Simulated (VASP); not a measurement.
# Sc4SiS2 (P-4m2) in VASP: single point with PBE

Aim: the single point of Sc4SiS2 with PBE.

All numbers are computed with VASP 6.6.1; they aren't measurements. Logs are shortened: lines on timing, memory, paths and dates and some standing lists are left out, and cuts for length are marked.

**1. The cell of the first run**

It takes space group P-4m2 (No. 115, tetragonal). Conventional cell: a = 3.750 Å, b = 3.750 Å, c = 9.828 Å, α = 90.00°, β = 90.00°, γ = 90.00°. Within 3.6 Å of Sc (site symmetry 2mm) lie 2 Si at 2.77 Å and 4 S at 2.82 Å and 4 Sc at 3.43 Å. Sc (site symmetry -4m2) has 8 Sc at 2.65 to 3.43 Å and 4 S at 2.69 Å within 3.5 Å. Within 3.5 Å of Sc (site symmetry -4m2) lie 8 Sc at 2.65 to 3.43 Å and 4 S at 2.69 Å. Within 3.6 Å of Si (site symmetry -4m2) lie 4 Sc at 2.77 Å and 4 S at 3.52 Å. S (site symmetry 2mm) has 8 Sc at 2.69 to 2.82 Å and 2 Si at 3.52 Å within 3.6 Å.

The cell was generated, and may not be a known phase.

**2. Single point, PBE**

Contents of INCAR:

```
SYSTEM = Sc4SiS2
  ALGO = Normal
  EDIFF = 1E-6
  ENCUT = 500
  GGA = PE
  GGA_COMPAT = .False.
  ISIF = 2
  ISMEAR = 0
  LASPH = .True.
  LCHARG = .False.
  LREAL = .False.
  LWAVE = .False.
  NBANDS = 39
  NELM = 120
  PREC = Accurate
  SIGMA = 0.2
```

Contents of KPOINTS:

```
k-points
0
Gamma
  4 4 2
  0 0 0
```

Contents of POSCAR:

```
Sc4SiS2
1.0
    3.7503923391      0.0000000000      0.0000000000
    0.0000000000      3.7503923391      0.0000000000
    0.0000000000      0.0000000000      9.8281867749
Sc Si S
4 1 2
Direct
    0.5000000000      0.0000000000      0.2927955937
    0.0000000000      0.5000000000      0.7072044063
    0.5000000000      0.5000000000      0.0000000000
    0.0000000000      0.0000000000      0.0000000000
    0.5000000000      0.5000000000      0.5000000000
    0.0000000000      0.5000000000      0.1965670943
    0.5000000000      0.0000000000      0.8034329057
```

Potentials or basis: VASP PAW PBE potentials, release 64 (Sc_sv, Si, S).

Command:

```
> cat potpaw_PBE.64/Sc_sv/POTCAR potpaw_PBE.64/Si/POTCAR potpaw_PBE.64/S/POTCAR > POTCAR
> mpirun -np 1 vasp_std > vasp.out
```

OUTCAR:

```text
SYSTEM = Sc4SiS2
   EDIFF = 1E-6
   ENCUT = 500
   GGA = PE
   ISIF = 2
   ISMEAR = 0
   LASPH = .True.
   LREAL = .False.
   NELM = 120
   PREC = Accurate

 ion  position               nearest neighbor table
   1  0.500  0.000  0.293-   5 2.77   5 2.77   6 2.82   6 2.82   6 2.82   6 2.82
   2  0.000  0.500  0.707-   5 2.77   5 2.77   7 2.82   7 2.82   7 2.82   7 2.82
   3  0.500  0.500  0.000-   4 2.65   4 2.65   4 2.65   4 2.65   7 2.69   7 2.69   6 2.69   6 2.69

   4  0.000  0.000  0.000-   3 2.65   3 2.65   3 2.65   3 2.65   6 2.69   7 2.69   7 2.69   6 2.69

   5  0.500  0.500  0.500-   1 2.77   2 2.77   1 2.77   2 2.77
   6  0.000  0.500  0.197-   3 2.69   4 2.69   4 2.69   3 2.69   1 2.82   1 2.82   1 2.82   1 2.82

   7  0.500  0.000  0.803-   3 2.69   4 2.69   3 2.69   4 2.69   2 2.82   2 2.82   2 2.82   2 2.82

  LATTYP: Found a simple tetragonal cell.
 ALAT       =     3.7503923391
 C/A-ratio  =     2.6205756322

  Lattice vectors:

 A1 = (   3.7503923391,   0.0000000000,   0.0000000000)
 A2 = (   0.0000000000,   3.7503923391,   0.0000000000)
 A3 = (   0.0000000000,   0.0000000000,   9.8281867749)

Analysis of symmetry for initial positions (statically):
=====================================================================
 Subroutine PRICEL returns:
 Original cell was already a primitive cell.

 Routine SETGRP: Setting up the symmetry group for a
 simple tetragonal supercell.

 Subroutine GETGRP returns: Found  8 space group operations
 (whereof  8 operations were pure point group operations)
 out of a pool of 16 trial point group operations.

The static configuration has the point symmetry D_2d.

Analysis of symmetry for dynamics (positions and initial velocities):
=====================================================================
 Subroutine PRICEL returns:
 Original cell was already a primitive cell.

 Routine SETGRP: Setting up the symmetry group for a
 simple tetragonal supercell.

 Subroutine GETGRP returns: Found  8 space group operations
 (whereof  8 operations were pure point group operations)
 out of a pool of 16 trial point group operations.

The dynamic configuration has the point symmetry D_2d.

 Subroutine INISYM returns: Found  8 space group operations
 (whereof  8 operations are pure point group operations),
 and found     1 'primitive' translations

----------------------------------------------------------------------------------------

                                     Primitive cell

  volume of cell :     138.2378

  direct lattice vectors                    reciprocal lattice vectors
     3.750392339  0.000000000  0.000000000     0.266638770  0.000000000  0.000000000
     0.000000000  3.750392339  0.000000000     0.000000000  0.266638770  0.000000000
     0.000000000  0.000000000  9.828186775     0.000000000  0.000000000  0.101748168

  length of vectors
     3.750392339  3.750392339  9.828186775     0.266638770  0.266638770  0.101748168

  position of ions in fractional coordinates (direct lattice)
     0.500000000  0.000000000  0.292795594
     0.000000000  0.500000000  0.707204406
     0.500000000  0.500000000  0.000000000
     0.000000000  0.000000000  0.000000000
     0.500000000  0.500000000  0.500000000
     0.000000000  0.500000000  0.196567094
     0.500000000  0.000000000  0.803432906

  ion indices of the primitive-cell ions
   primitive index   ion index
                 1           1
                 2           2
                 3           3
                 4           4
                 5           5
                 6           6
                 7           7

----------------------------------------------------------------------------------------

 KPOINTS: k-points

Automatic generation of k-mesh.
 Grid dimensions read from file:
 generate k-points for:    4    4    2

 Generating k-lattice:

  Cartesian coordinates                     Fractional coordinates (reciprocal lattice)
     0.066659692  0.000000000  0.000000000     0.250000000  0.000000000  0.000000000
     0.000000000  0.066659692  0.000000000     0.000000000  0.250000000  0.000000000
     0.000000000  0.000000000  0.050874084     0.000000000  0.000000000  0.500000000

  Length of vectors
     0.066659692  0.066659692  0.050874084

  Shift w.r.t. Gamma in fractional coordinates (k-lattice)
     0.000000000  0.000000000  0.000000000

 Subroutine IBZKPT returns following result:
 ===========================================

 Found     12 irreducible k-points:

 Following reciprocal coordinates:
            Coordinates               Weight
  0.000000  0.000000  0.000000      1.000000
  0.250000  0.000000  0.000000      4.000000
  0.500000  0.000000  0.000000      2.000000
  0.250000  0.250000  0.000000      4.000000
  0.500000  0.250000  0.000000      4.000000
  0.500000  0.500000  0.000000      1.000000
  0.000000  0.000000  0.500000      1.000000
  0.250000  0.000000  0.500000      4.000000
  0.500000  0.000000  0.500000      2.000000
  0.250000  0.250000  0.500000      4.000000
  0.500000  0.250000  0.500000      4.000000
  0.500000  0.500000  0.500000      1.000000
   k-points           NKPTS =     12   k-points in BZ     NKDIM =     12   number of bands    NBANDS=     39
   number of dos      NEDOS =    301   number of ions     NIONS =      7
   total plane-waves  NPLWV =  56448
   dimension x,y,z NGX =    28 NGY =   28 NGZ =   72
   dimension x,y,z NGXF=    56 NGYF=   56 NGZF=  144
   ions per type =               4   1   2
   NGX,Y,Z   is equivalent  to a cutoff of  12.41, 12.41, 12.18 a.u.
   NGXF,Y,Z  is equivalent  to a cutoff of  24.82, 24.82, 24.36 a.u.
 SYSTEM =  Sc4SiS2
   PREC   = accura    normal or accurate (medium, high low for compatibility)
   ISTART =      0    job   : 0-new  1-cont  2-samecut
   ICHARG =      2    charge: 1-file 2-atom 10-const
   ISPIN  =      1    spin polarized calculation?
   LNONCOLLINEAR =      F non collinear calculations
   LSORBIT =      F    spin-orbit coupling
   LASPH  =      T    aspherical Exc in radial PAW
   ENCUT  =  500.0 eV  36.75 Ry    6.06 a.u.   6.84  6.84 17.92*2*pi/ulx,y,z
   NELM   =    120;   NELMIN=  2; NELMDL= -5     # of ELM steps
   EDIFF  = 0.1E-05   stopping-criterion for ELM
   LREAL  =      F    real-space projection
   EDIFFG = 0.1E-04   stopping-criterion for IOM
   NSW    =      0    number of steps for IOM
   IBRION =     -1    ionic relax: 0-MD 1-quasi-New 2-CG
   NFREE  =      0    steps in history (QN), initial steepest desc. (CG)
   ISIF   =      2    stress and relaxation
   ISYM   =      2    0-nonsym 1-usesym 2-fastsym
   POTIM  = 0.5000    time-step for ionic-motion
   TEBEG  =    0.0;   TEEND  =   0.0 temperature during run
   PSTRESS=    0.0 pullay stress
   NELECT =      60.0000    total number of electrons
   NUPDOWN=      -1.0000    fix difference up-down
   EMIN   =  10.00;   EMAX   =-10.00  energy-range for DOS
   EFERMI =   0.00;   METHOD = LEGACY
   ISMEAR =     0;   SIGMA  =   0.20  broadening in eV -4-tet -1-fermi 0-gaus
   EFERMI_NEDOS =   21; number of points for ismear=-14 and -15
   IALGO  =     38    algorithm
   IMIX   =      4    mixing-type and parameters
     AMIX     =   0.40;   BMIX     =  1.00
     AMIX_MAG =   1.60;   BMIX_MAG =  1.00
  volume/ion in A,a.u.               =      19.75       133.27
  Fermi-wavevector in a.u.,A,eV,Ry     =   1.239509  2.342332 20.903750  1.536382
  Thomas-Fermi vector in A             =   2.373989
   LORBIT       =      0    0 simple, 1 ext, 2 COOP (PROOUT), +10 PAW based schemes
   GGA     = PE    functional components
   LHFCALC =     F    Hartree Fock is set to
   AEXX    =    0.0000 exact exchange contribution
   IVDW    =     0    specifies the selected vdW correction
   LEPSILON=     F    determine dielectric tensor
   LRPA    =     F    only Hartree local field effects (RPA)
 non-spin polarized calculation
 Gauss-broadening in eV      SIGMA  =   0.20
  energy-cutoff  :      500.00
  volume of cell :      138.24
 maximum number of plane-waves:      3531
 NGX is ok and might be reduce to    28

 number of electron      60.0000008 magnetization

 Free energy of the ion-electron system (eV)
  ---------------------------------------------------
  ext. energy  EPLUGINS =         0.00000000
  ---------------------------------------------------
  free energy    TOTEN  =       -43.83987629 eV

  energy without entropy =      -43.72301740  energy(sigma->0) =      -43.78144685

 E-fermi :   5.6724     XC(G=0): -10.2866

 val. band max:        5.6681715108   @ k =   0.0000   0.0000   0.5000
 cond. band min:       5.7079327380   @ k =   0.5000   0.5000   0.5000
 fundamental gap:      0.0397612273
 Fermi energy:         5.6724469755

 k-point     1 :       0.0000    0.0000    0.0000
  band No.  band energies     occupation
      1     -44.3390      2.00000
      2     -44.3387      2.00000
      3     -43.4166      2.00000
      4     -42.9921      2.00000
      5     -23.0894      2.00000
      6     -23.0894      2.00000
[... 31 lines left out ...]
     38       7.5198      0.00000
     39       7.8517      0.00000

 k-point     2 :       0.2500    0.0000    0.0000
  band No.  band energies     occupation
      1     -44.3372      2.00000
      2     -44.3370      2.00000
      3     -43.3570      2.00000
      4     -43.0510      2.00000
      5     -23.1204      2.00000
      6     -23.0861      2.00000
[... 31 lines left out ...]
     38       7.6083      0.00000
     39       7.9126      0.00000

 k-point     3 :       0.5000    0.0000    0.0000
  band No.  band energies     occupation
      1     -44.3353      2.00000
      2     -44.3352      2.00000
      3     -43.2455      2.00000
      4     -43.1617      2.00000
      5     -23.1509      2.00000
      6     -23.0829      2.00000
[... 328 lines left out ...]
 k-point    11 :       0.5000    0.2500    0.5000
  band No.  band energies     occupation
      1     -44.3336      2.00000
      2     -44.3335      2.00000
      3     -43.2427      2.00000
      4     -43.1589      2.00000
      5     -23.1450      2.00000
      6     -23.1110      2.00000
[... 31 lines left out ...]
     38       8.0383      0.00000
     39       8.0772      0.00000

 k-point    12 :       0.5000    0.5000    0.5000
  band No.  band energies     occupation
      1     -44.3318      2.00000
      2     -44.3318      2.00000
      3     -43.2399      2.00000
      4     -43.1561      2.00000
      5     -23.1404      2.00000
      6     -23.1374      2.00000
[... 31 lines left out ...]
     38       8.4390      0.00000
     39       8.5046      0.00000

------------------------ aborting loop because EDIFF is reached ----------------------------------------

  FORCE on cell =-STRESS in cart. coord.  units (eV):
  Direction    XX          YY          ZZ          XY          YZ          ZX
  --------------------------------------------------------------------------------------
  -------------------------------------------------------------------------------------
  Total        0.3999341      0.3999341      0.3845243      0.0000000      0.0000000      0.0000000
  in kB        4.6352395      4.6352395      4.4566401      0.0000000      0.0000000      0.0000000
  external PRESSURE =       4.5757064 kB  Pullay stress =       0.0000000 kB

 VOLUME and BASIS-vectors are now :
 -----------------------------------------------------------------------------
  energy-cutoff  :      500.00
  volume of cell :      138.24
      direct lattice vectors                 reciprocal lattice vectors
     3.750392339  0.000000000  0.000000000     0.266638770  0.000000000  0.000000000
     0.000000000  3.750392339  0.000000000     0.000000000  0.266638770  0.000000000
     0.000000000  0.000000000  9.828186775     0.000000000  0.000000000  0.101748168

 POSITION                                       TOTAL-FORCE (eV/Angst)
 -----------------------------------------------------------------------------------
      1.87520      0.00000      2.87765         0.000000      0.000000     -0.056666
      0.00000      1.87520      6.95054         0.000000     -0.000000      0.056666
      1.87520      1.87520      0.00000         0.000000     -0.000000      0.000000
      0.00000      0.00000      0.00000         0.000000      0.000000      0.000000
      1.87520      1.87520      4.91409         0.000000     -0.000000      0.000000
      0.00000      1.87520      1.93190        -0.000000      0.000000      0.048129
      1.87520      0.00000      7.89629         0.000000      0.000000     -0.048129
 -----------------------------------------------------------------------------------
    total drift:                                0.000000      0.000000     -0.000000

  FREE ENERGIE OF THE ION-ELECTRON SYSTEM (eV)
  ---------------------------------------------------
  free  energy   TOTEN  =       -43.8398762914 eV

  energy  without entropy=      -43.7230174043  energy(sigma->0) =      -43.78144685
```

Wall time 2.3 min (1 thread of Intel Xeon 8481C, shared host); peak memory 0.25 GiB.

What came out:

```yaml
Free_energy: -43.8399 eV
Pressure: 0.5 GPa
Largest_force: 0.057 eV/Å
Band_gap_on_the_k_mesh: zero (bands 30 and 31 overlap by 0.62 eV)
```

Forces in eV/Å, atoms in the order of the input:
```
Sc   0.000  0.000 -0.057
Sc   0.000  0.000  0.057
Sc   0.000  0.000  0.000
Sc   0.000  0.000  0.000
Si   0.000  0.000  0.000
S    0.000  0.000  0.048
S    0.000  0.000 -0.048
```

Caveat: the k points lie up to 0.42 Å⁻¹ apart, too coarse for converged energies and pressures of a metal.

The gap in the log of VASP goes by the Fermi energy; the results here count the filled bands.